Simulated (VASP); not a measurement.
# Cu (Fm-3m) in VASP: single point with PBE

Aim: the single point of Cu with PBE.

All numbers are computed with VASP 6.6.1; they aren't measurements. Logs are shortened: lines on timing, memory, paths and dates and some standing lists are left out, and cuts for length are marked.

## Step 1: The cell of the first run

Symmetry: Fm-3m, No. 225, cubic system. The conventional cell has a = 3.678 Å, b = 3.678 Å, c = 3.678 Å, α = 90.00°, β = 90.00°, γ = 90.00°. Cu (site symmetry m-3m) has 12 Cu at 2.60 Å within 3.4 Å.

## Step 2: Single point, PBE (12.43 Å³/atom)

Input file INCAR:

```
PREC = Accurate
ENCUT = 520
EDIFF = 1E-7
ISMEAR = -1
SIGMA = 0.03
LREAL = False
LASPH = True
NELM = 80
ALGO = Normal
ISIF = 2
LWAVE = False
LCHARG = False
GGA = PE
NBANDS = 12
```

Input file KPOINTS:

```
Automatic mesh
0
Gamma
  20 20 20
```

Input file POSCAR:

```
Cu
1.0
    0.0000000000      1.8387671158      1.8387671158
    1.8387671158      0.0000000000      1.8387671158
    1.8387671158      1.8387671158      0.0000000000
Cu
1
Direct
    0.0000000000      0.0000000000      0.0000000000
```

Potentials or basis: VASP PAW PBE potentials, release 64 (Cu).

Started as:

```sh
> cat potpaw_PBE.64/Cu/POTCAR > POTCAR
> mpirun -np 1 vasp_std > vasp.out
```

OUTCAR:

```text
PREC = Accurate
   ENCUT = 520
   EDIFF = 1E-7
   ISMEAR = -1
   LREAL = False
   LASPH = True
   NELM = 80
   ISIF = 2
   GGA = PE

 ion  position               nearest neighbor table
   1  0.000  0.000  0.000-

  LATTYP: Found a face centered cubic cell.
 ALAT       =     3.6775342316

  Lattice vectors:

 A1 = (   0.0000000000,   1.8387671158,   1.8387671158)
 A2 = (   1.8387671158,   0.0000000000,   1.8387671158)
 A3 = (   1.8387671158,   1.8387671158,   0.0000000000)

Analysis of symmetry for initial positions (statically):
=====================================================================
 Subroutine PRICEL returns:
 Original cell was already a primitive cell.

 Routine SETGRP: Setting up the symmetry group for a
 face centered cubic supercell.

 Subroutine GETGRP returns: Found 48 space group operations
 (whereof 48 operations were pure point group operations)
 out of a pool of 48 trial point group operations.

The static configuration has the point symmetry O_h .

Analysis of symmetry for dynamics (positions and initial velocities):
=====================================================================
 Subroutine PRICEL returns:
 Original cell was already a primitive cell.

 Routine SETGRP: Setting up the symmetry group for a
 face centered cubic supercell.

 Subroutine GETGRP returns: Found 48 space group operations
 (whereof 48 operations were pure point group operations)
 out of a pool of 48 trial point group operations.

The dynamic configuration has the point symmetry O_h .

 Subroutine INISYM returns: Found 48 space group operations
 (whereof 48 operations are pure point group operations),
 and found     1 'primitive' translations

----------------------------------------------------------------------------------------

                                     Primitive cell

  volume of cell :      12.4340

  direct lattice vectors                    reciprocal lattice vectors
     0.000000000  1.838767116  1.838767116    -0.271921330  0.271921330  0.271921330
     1.838767116  0.000000000  1.838767116     0.271921330 -0.271921330  0.271921330
     1.838767116  1.838767116  0.000000000     0.271921330  0.271921330 -0.271921330

  length of vectors
     2.600409393  2.600409393  2.600409393     0.470981560  0.470981560  0.470981560

  position of ions in fractional coordinates (direct lattice)
[... 82 lines left out ...]
   NFREE  =      0    steps in history (QN), initial steepest desc. (CG)
   ISIF   =      2    stress and relaxation
   ISYM   =      2    0-nonsym 1-usesym 2-fastsym
   POTIM  = 0.5000    time-step for ionic-motion
   TEBEG  =    0.0;   TEEND  =   0.0 temperature during run
   PSTRESS=    0.0 pullay stress
   NELECT =      11.0000    total number of electrons
   NUPDOWN=      -1.0000    fix difference up-down
   EMIN   =  10.00;   EMAX   =-10.00  energy-range for DOS
   EFERMI =   0.00;   METHOD = LEGACY
   ISMEAR =    -1;   SIGMA  =   0.03  broadening in eV -4-tet -1-fermi 0-gaus
   EFERMI_NEDOS =   21; number of points for ismear=-14 and -15
   IALGO  =     38    algorithm
   IMIX   =      4    mixing-type and parameters
     AMIX     =   0.40;   BMIX     =  1.00
     AMIX_MAG =   1.60;   BMIX_MAG =  1.00
  volume/ion in A,a.u.               =      12.43        83.91
  Fermi-wavevector in a.u.,A,eV,Ry     =   1.571577  2.969850 33.604408  2.469854
  Thomas-Fermi vector in A             =   2.673140
   LORBIT       =      0    0 simple, 1 ext, 2 COOP (PROOUT), +10 PAW based schemes
   GGA     = PE    functional components
   LHFCALC =     F    Hartree Fock is set to
   AEXX    =    0.0000 exact exchange contribution
   IVDW    =     0    specifies the selected vdW correction
   LEPSILON=     F    determine dielectric tensor
   LRPA    =     F    only Hartree local field effects (RPA)
 non-spin polarized calculation
  energy-cutoff  :      520.00
  volume of cell :       12.43
 maximum number of plane-waves:       344
   NGX =  9   NGY =  9   NGZ =  9

 number of electron      10.9999987 magnetization

 Free energy of the ion-electron system (eV)
  ---------------------------------------------------
  ext. energy  EPLUGINS =         0.00000000
  ---------------------------------------------------
  free energy    TOTEN  =        -3.72323905 eV

  energy without entropy =       -3.72243176  energy(sigma->0) =       -3.72283540

 E-fermi :   6.9367     XC(G=0): -12.4296

 val. band max:        6.9364847546   @ k =  -0.4500   0.1000   0.0500
 cond. band min:       6.9675414740   @ k =   0.5000   0.3500   0.1500
 fundamental gap:      0.0310567194
 Fermi energy:         6.9366810586

 k-point     1 :       0.0000    0.0000    0.0000
  band No.  band energies     occupation
      1      -2.0015      2.00000
      2       4.0931      2.00000
      3       4.0931      2.00000
      4       4.0931      2.00000
      5       4.8518      2.00000
      6       4.8518      2.00000
      7      29.1453      0.00000
      8      31.3947      0.00000
      9      31.3947      0.00000
     10      31.3947      0.00000
     11      33.8571      0.00000
     12      33.8571      0.00000
[... 331 lines left out ...]
 k-point    24 :      -0.3500    0.0500    0.0000
  band No.  band energies     occupation
      1       1.7086      2.00000
      2       4.1187      2.00000
      3       4.1553      2.00000
      4       4.3001      2.00000
      5       5.1445      2.00000
      6       5.4110      2.00000
      7      13.9498      0.00000
      8      26.1646      0.00000
      9      28.5966      0.00000
     10      29.2844      0.00000
     11      31.7044      0.00000
     12      33.3601      0.00000

 [... further k-points ...]

------------------------ aborting loop because EDIFF is reached ----------------------------------------

  FORCE on cell =-STRESS in cart. coord.  units (eV):
  Direction    XX          YY          ZZ          XY          YZ          ZX
  --------------------------------------------------------------------------------------
  -------------------------------------------------------------------------------------
  Total       -0.3457846     -0.3457846     -0.3457846     -0.0000000      0.0000000     -0.0000000
  in kB      -44.5559842    -44.5559842    -44.5559842     -0.0000000      0.0000000     -0.0000000
  external PRESSURE =     -44.5559842 kB  Pullay stress =       0.0000000 kB

 VOLUME and BASIS-vectors are now :
 -----------------------------------------------------------------------------
  energy-cutoff  :      520.00
  volume of cell :       12.43
      direct lattice vectors                 reciprocal lattice vectors
     0.000000000  1.838767116  1.838767116    -0.271921330  0.271921330  0.271921330
     1.838767116  0.000000000  1.838767116     0.271921330 -0.271921330  0.271921330
     1.838767116  1.838767116  0.000000000     0.271921330  0.271921330 -0.271921330

 POSITION                                       TOTAL-FORCE (eV/Angst)
 -----------------------------------------------------------------------------------
      0.00000      0.00000      0.00000         0.000000      0.000000     -0.000000
 -----------------------------------------------------------------------------------
    total drift:                                0.000000      0.000000      0.000000

  FREE ENERGIE OF THE ION-ELECTRON SYSTEM (eV)
  ---------------------------------------------------
  free  energy   TOTEN  =        -3.7232390454 eV

  energy  without entropy=       -3.7224317631  energy(sigma->0) =       -3.72283540
```

OSZICAR:

```text
N       E                     dE             d eps       ncg     rms          rms(c)
DAV:   1     0.440408524127E+02    0.44041E+02   -0.53907E+03  6776   0.152E+03
DAV:   2    -0.316350920768E+01   -0.47204E+02   -0.43813E+02  6292   0.206E+02
DAV:   3    -0.459179145783E+01   -0.14283E+01   -0.14092E+01  7252   0.406E+01
DAV:   4    -0.460083061310E+01   -0.90392E-02   -0.90378E-02  7032   0.291E+00
DAV:   5    -0.460091655952E+01   -0.85946E-04   -0.85946E-04  7280   0.288E-01    0.758E+00
DAV:   6    -0.413973985153E+01    0.46118E+00   -0.15086E+01  7356   0.724E+01    0.419E+00
DAV:   7    -0.373402702234E+01    0.40571E+00   -0.24725E+00  7352   0.294E+01    0.521E-01
DAV:   8    -0.372522783851E+01    0.87992E-02   -0.58777E-03  7336   0.135E+00    0.339E-01
DAV:   9    -0.372324398092E+01    0.19839E-02   -0.12945E-02  7572   0.196E+00    0.360E-02
DAV:  10    -0.372323927395E+01    0.47070E-05   -0.79625E-05  9232   0.154E-01    0.621E-03
DAV:  11    -0.372323910407E+01    0.16988E-06   -0.59754E-07  7252   0.795E-03    0.777E-04
DAV:  12    -0.372323904543E+01    0.58638E-07   -0.58889E-08  4688   0.400E-03
   1 F= -.37232390E+01 E0= -.37228354E+01  d E =-.807282E-03
```

stdout:

```text
POSCAR found type information on POSCAR Cu
 POSCAR found :  1 types and       1 ions
 scaLAPACK will be used
 LDA part: xc-table for (Slater+PW92), standard interpolation
 POSCAR, INCAR and KPOINTS ok, starting setup
 FFT: planning ... GRIDC
 FFT: planning ... GRID_SOFT
 FFT: planning ... GRID
 WAVECAR not read
 entering main loop
```

Wall time 46 s (1 thread of Intel Xeon 8259CL, shared host); peak memory 0.15 GiB.

What came out:

| Property | Result |
| --- | --- |
| Free energy | -3.7232 eV |
| Pressure | -4.5 GPa |
| Band gap on the k mesh | zero (an odd number of electrons rules out a gap without spin polarisation) |

Levels at points of the mesh, in eV from the Fermi level:
| k point | band 2 | band 3 | band 4 | band 5 | band 6 | band 7 | band 8 | band 9 | band 10 | band 11 |
| --- | --- | --- | --- | --- | --- | --- | --- | --- | --- | --- |
| (0.00, 0.00, 0.00) | -2.84 | -2.84 | -2.84 | -2.08 | -2.08 | 22.21 | 24.46 | 24.46 | 24.46 | 26.92 |
| (0.50, 0.00, 0.00) | -2.87 | -2.87 | -1.56 | -1.56 | -0.83 | 3.53 | 20.73 | 21.31 | 21.31 | 24.38 |
| (0.50, 0.50, 0.00) | -4.13 | -1.58 | -1.43 | -1.43 | 1.56 | 6.79 | 12.72 | 12.72 | 17.09 | 19.46 |

Caveat: the cell stands under tension.
